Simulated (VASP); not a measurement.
# W in VASP: single point with PBE

Aim: the single point of W with PBE.

Everything below comes from runs of VASP 6.6.1. Logs are shortened: lines on timing, memory, paths and dates and some standing lists are left out, and cuts for length are marked.

**1. The cell of the first run**

The cell holds a slab with vacuum, 3 atoms: a = 2.757 Å, b = 2.757 Å, c = 20.502 Å, α = 90.00°, β = 90.00°, γ = 109.47°.

**2. Single point, PBE**

Contents of POSCAR:

```
W
1.0
    2.7570193921      0.0000000000      0.0000000000
   -0.9190064640      2.5993428107      0.0000000000
    0.0000000000      0.0000000000     20.5022000000
W
3
Direct
    0.0000000000      0.0000000000      0.3902021780
    0.5000000000      0.5000000000      0.5000000000
    0.0000000000      0.0000000000      0.6097978220
```

Contents of INCAR.step1:

```
SYSTEM = W
PREC     = Accurate       ! precision mode
ENCUT    = 520            ! plane-wave cutoff, eV
EDIFF    = 1E-7           ! SCF threshold, eV
ISMEAR   = -1             ! smearing method
SIGMA    = 0.1            ! smearing width, eV
LREAL    = .False.        ! projectors in reciprocal space
LASPH    = .True.         ! aspherical terms in the spheres
NELM     = 60             ! most SCF steps
ALGO     = Normal         ! electronic algorithm
ISIF     = 2              ! what is computed and relaxed
LWAVE    = .False.        ! write WAVECAR
LCHARG   = .True.         ! write CHGCAR
LMAXMIX  = 4              ! l up to which the mixer works
LDIPOL   = .True.       
IDIPOL   = 3            
DIPOL    = 0.5 0.5 0.500
GGA      = PE             ! functional
NBANDS   = 28             ! bands
```

Contents of KPOINTS.step1:

```
regular mesh
0
Gamma
  13 13 1
  0 0 0
```

Contents of INCAR.step2:

```
SYSTEM = W
PREC     = Accurate       ! precision mode
ENCUT    = 520            ! plane-wave cutoff, eV
EDIFF    = 1E-7           ! SCF threshold, eV
ISMEAR   = -5             ! smearing method
SIGMA    = 0.1            ! smearing width, eV
LREAL    = .False.        ! projectors in reciprocal space
LASPH    = .True.         ! aspherical terms in the spheres
NELM     = 60             ! most SCF steps
ALGO     = Normal         ! electronic algorithm
ISIF     = 2              ! what is computed and relaxed
LWAVE    = .False.        ! write WAVECAR
LCHARG   = .False.        ! write CHGCAR
LMAXMIX  = 4              ! l up to which the mixer works
LDIPOL   = .True.       
IDIPOL   = 3            
DIPOL    = 0.5 0.5 0.500
GGA      = PE             ! functional
LORBIT   = 11             ! projections on sites
NEDOS    = 2001           ! points of the DOS
ICHARG   = 11             ! starting density
```

Contents of KPOINTS.step2:

```
regular mesh
0
Gamma
  20 20 1
  0 0 0
```

Potentials or basis: VASP PAW PBE potentials, release 64 (W_sv).

Command:

```bash
$ cat potpaw_PBE.64/W_sv/POTCAR > POTCAR
$ cp INCAR.step1 INCAR
$ cp KPOINTS.step1 KPOINTS
$ mpirun -np 1 vasp_std > vasp.out
$ cp INCAR.step2 INCAR
$ cp KPOINTS.step2 KPOINTS
$ mpirun -np 1 vasp_std > vasp.out
```

OUTCAR:

```text
SYSTEM = W
   PREC = Accurate
   ENCUT = 520
   EDIFF = 1E-7
   ISMEAR = -5
   LREAL = .False.
   LASPH = .True.
   NELM = 60
   ISIF = 2
   GGA = PE
   LORBIT = 11
   ICHARG = 11

 ion  position               nearest neighbor table
   1  0.000  0.000  0.390-   2 2.76   2 2.76   2 3.18   2 3.18
   2  0.500  0.500  0.500-   1 2.76   3 2.76   1 2.76   3 2.76   1 3.18   3 3.18   1 3.18   3 3.18

   3  0.000  0.000  0.610-   2 2.76   2 2.76   2 3.18   2 3.18

  LATTYP: Found a base centered orthorhombic cell.
 ALAT       =     3.1835317764
 B/A-ratio  =     1.4142135624
 C/A-ratio  =     6.4400802128

  Lattice vectors:

 A1 = (   2.7570193921,   0.0000000000,   0.0000000000)
 A2 = (  -0.9190064640,   2.5993428107,   0.0000000000)
 A3 = (   0.0000000000,   0.0000000000,  20.5022000000)

Analysis of symmetry for initial positions (statically):
=====================================================================
 Subroutine PRICEL returns:
 Original cell was already a primitive cell.

 Routine SETGRP: Setting up the symmetry group for a
 base centered orthorhombic supercell.

 Subroutine GETGRP returns: Found  8 space group operations
 (whereof  8 operations were pure point group operations)
 out of a pool of  8 trial point group operations.

The static configuration has the point symmetry D_2h.

Analysis of symmetry for dynamics (positions and initial velocities):
=====================================================================
 Subroutine PRICEL returns:
 Original cell was already a primitive cell.

 Routine SETGRP: Setting up the symmetry group for a
 base centered orthorhombic supercell.

 Subroutine GETGRP returns: Found  8 space group operations
 (whereof  8 operations were pure point group operations)
 out of a pool of  8 trial point group operations.

The dynamic configuration has the point symmetry D_2h.

 Subroutine INISYM returns: Found  8 space group operations
 (whereof  8 operations are pure point group operations),
 and found     1 'primitive' translations

----------------------------------------------------------------------------------------

                                     Primitive cell

  volume of cell :     146.9278

  direct lattice vectors                    reciprocal lattice vectors
     2.757019392  0.000000000  0.000000000     0.362710543  0.128237542  0.000000000
[... 100 lines left out ...]
   PSTRESS=    0.0 pullay stress
   NELECT =      42.0000    total number of electrons
   NUPDOWN=      -1.0000    fix difference up-down
   EMIN   =  10.00;   EMAX   =-10.00  energy-range for DOS
   EFERMI =   0.00;   METHOD = LEGACY
   ISMEAR =    -5;   SIGMA  =   0.10  broadening in eV -4-tet -1-fermi 0-gaus
   EFERMI_NEDOS =   21; number of points for ismear=-14 and -15
   IALGO  =     38    algorithm
   IMIX   =      4    mixing-type and parameters
     AMIX     =   0.40;   BMIX     =  1.00
     AMIX_MAG =   1.60;   BMIX_MAG =  1.00
  volume/ion in A,a.u.               =      48.98       330.51
  Fermi-wavevector in a.u.,A,eV,Ry     =   1.078425  2.037928 15.823585  1.163001
  Thomas-Fermi vector in A             =   2.214363
   LORBIT       =     11    0 simple, 1 ext, 2 COOP (PROOUT), +10 PAW based schemes
   GGA     = PE    functional components
   LHFCALC =     F    Hartree Fock is set to
   AEXX    =    0.0000 exact exchange contribution
   IVDW    =     0    specifies the selected vdW correction
   LEPSILON=     F    determine dielectric tensor
   LRPA    =     F    only Hartree local field effects (RPA)
 non-spin polarized calculation
 Fermi weights with tetrahedron method with Bloechl corrections
  energy-cutoff  :      520.00
  volume of cell :      146.93
 maximum number of plane-waves:      3992
 NGX is ok and might be reduce to    24

 number of electron      41.9999998 magnetization

 dipolmoment           0.000000      0.000000     -0.000000 electrons x Angstroem

 Free energy of the ion-electron system (eV)
  ---------------------------------------------------
  ext. energy  EPLUGINS =         0.00000000
  ---------------------------------------------------
  free energy    TOTEN  =       -35.82427810 eV

  energy without entropy =      -35.82427810  energy(sigma->0) =      -35.82427810

 E-fermi :   0.4517     XC(G=0):  -5.5092

 val. band max:        0.5024177624   @ k =  -0.4500   0.4500   0.0000
 cond. band min:       0.4108333576   @ k =  -0.2000   0.2000   0.0000
 fundamental gap:     -0.0915844049
 Fermi energy:         0.4516611120

 k-point     1 :       0.0000    0.0000    0.0000
  band No.  band energies     occupation
      1     -73.7277      2.00000
      2     -73.5424      2.00000
      3     -73.5320      2.00000
      4     -38.3361      2.00000
      5     -37.9063      2.00000
      6     -37.6371      2.00000
[... 661 lines left out ...]
     24       2.3905      0.00000
     25       2.4093      0.00000

 [... further k-points ...]

------------------------ aborting loop because EDIFF is reached ----------------------------------------

 vacuum level on the upper side and lower side of the slab       (xc-potential included)        -0.075        -0.075

  FORCE on cell =-STRESS in cart. coord.  units (eV):
  Direction    XX          YY          ZZ          XY          YZ          ZX
  --------------------------------------------------------------------------------------
  -------------------------------------------------------------------------------------
  Total       -4.9076429     -5.4281338     -2.3555664     -0.7360853      0.0000000      0.0000000
  in kB      -53.5155127    -59.1912190    -25.6863320     -8.0266607      0.0000000      0.0000000
  external PRESSURE =     -46.1310213 kB  Pullay stress =       0.0000000 kB

 VOLUME and BASIS-vectors are now :
 -----------------------------------------------------------------------------
  energy-cutoff  :      520.00
  volume of cell :      146.93
      direct lattice vectors                 reciprocal lattice vectors
     2.757019392  0.000000000  0.000000000     0.362710543  0.128237542  0.000000000
    -0.919006464  2.599342811  0.000000000     0.000000000  0.384712627  0.000000000
     0.000000000  0.000000000 20.502200000     0.000000000  0.000000000  0.048775253

 POSITION                                       TOTAL-FORCE (eV/Angst)
 -----------------------------------------------------------------------------------
      0.00000      0.00000      8.00000        -0.000000      0.000000      0.612289
      0.91901      1.29967     10.25110        -0.000000      0.000000      0.000000
      0.00000      0.00000     12.50220         0.000000      0.000000     -0.612289
 -----------------------------------------------------------------------------------
    total drift:                               -0.000000      0.000000     -0.000000

  FREE ENERGIE OF THE ION-ELECTRON SYSTEM (eV)
  ---------------------------------------------------
  free  energy   TOTEN  =       -35.8242781004 eV

  energy  without entropy=      -35.8242781004  energy(sigma->0) =      -35.82427810

 vacuum level on the upper side and lower side of the slab         5.292         5.292

 total charge

# of ion       s       p       d       tot
------------------------------------------
    1        2.409   6.231   3.275  11.915
    2        2.396   6.315   3.337  12.049
    3        2.409   6.231   3.275  11.915
--------------------------------------------------
tot          7.213  18.778   9.888  35.879
```

Wall time 6 min (1 thread of Intel Xeon 6975P-C (Granite Rapids), shared host); peak memory 0.47 GiB.

What came out:

```
Valence electrons inside the program's atomic spheres : W 11.91, 12.05 (each value once)
```

Caveat: spin-orbit coupling is left out, which moves the levels of the heavy elements.
